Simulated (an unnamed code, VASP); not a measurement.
**Two plane-wave programs on Si4Cl**

Contents of INCAR:

```
ALGO = Normal ; DIPOL = 0.5 0.5 0.333
EDIFF = 1E-6 ; ENCUT = 400
GGA = PE ; GGA_COMPAT = F
IDIPOL = 3 ; ISIF = 2
ISMEAR = 0 ; ISPIN = 2
IVDW = 12 ; LASPH = T
LCHARG = F ; LDIPOL = T
LORBIT = 11 ; LREAL = F
LWAVE = F ; MAGMOM = 0 0 0 0 1
NBANDS = 24 ; NELM = 200
NELMDL = -8 ; PREC = Accurate
SIGMA = 0.05
```

File KPOINTS:

```
k-points
0
Gamma
  9 9 1
```

Contents of POSCAR:

```
Si4Cl
1.0
    3.8333442603      0.0000000000      0.0000000000
   -1.9166721302      3.3197735109      0.0000000000
    0.0000000000      0.0000000000     21.0083834853
Si Cl
4 1
Direct
    0.3333333333      0.6666666667      0.1904001801
    0.0000000000      0.0000000000      0.2276461739
    0.0000000000      0.0000000000      0.3452231042
    0.6666666667      0.3333333333      0.3764394101
    0.8333333333      1.0000000000      0.5239995497
```

Input for the unnamed code:

```yaml
crystal:
  lattice:
    - [3.8333442603, 0.0, 0.0]
    - [-1.9166721302, 3.3197735109, 0.0]
    - [0.0, 0.0, 21.0083834853]
  atoms:
    - { symbol: Si, position: [0.3333333333, 0.6666666667, 0.1904001801] }
    - { symbol: Si, position: [0.0, 0.0, 0.2276461739] }
    - { symbol: Si, position: [0.0, 0.0, 0.3452231042] }
    - { symbol: Si, position: [0.6666666667, 0.3333333333, 0.3764394101] }
    - { symbol: Cl, position: [0.8333333333, 1.0, 0.5239995497], spin: 1.0 }
basis:
  ecutwfc: 420
kpoints:
  mp_grid: { grid: [9, 9, 1] }
hamiltonian:
  xc: pbe
  pseudopotentials: { kind: paw, paw: { folder: soft_1 } }
  dispersion: d3bj
scf:
  occupations: { method: gaussian, width: 0.05 }
output:
  forces: true
  eigenvalues: true
  populations: true
magnetization:
  spin_polarized: true
efield:
  axis: 3
  dipole_correction: true
  ramp_width: 0.04
```

Alike in both runs: task single point; functional PBE; dispersion D3(BJ); k mesh 9 × 9 × 1; occupations gaussian, width 0.05 eV; collinear spin.

|  | VASP | unnamed code |
| --- | --- | --- |
| version | VASP 6.6.1 | unnamed code |
| potentials or method | VASP PAW PBE potentials, release 64 (Si, Cl) | scalar-relativistic, plane waves, PAW |
| plane-wave cutoff (eV) | 400 | 420 |
| valence electrons in the cell | 23 | 23 |

```tsv
	VASP	unnamed code	unnamed code less VASP
gap on the k mesh at the Fermi level (eV)	none	none	-
rms of the force components (eV/Å)	0.312	0.313	+0.0007
net moment per atom (μB)	0.20	0.20	0.000
size of the moment on the site where the two differ most (μB)	0.47	0.61	+0.134
```

Site moments also hang on the region over which each program counts them. Atom by atom the forces differ by 0.003 eV/Å (rms over components). A gap of «none» marks a metal or a gap that the smearing closes.

Cost of the runs:

|  | unnamed code | VASP |
| --- | --- | --- |
| wall time | 142 s | not given |
| run on | 1 thread | 1 core |
| processor | Arm Neoverse N1 | Intel Xeon 8259CL |
| launch command | `dft run input.yaml --threads 1 --pin off --max-ram 3072MiB --backend cpu --events-out ev --progress --plain --runs-dir out` | `mpirun -np 1 vasp_std > vasp.out` |

Each time is that of a single run on a host shared with other jobs, which can slow it. A run may also have computed things that aren't shown. The unnamed code was a development build. These times show the scale of the cost.
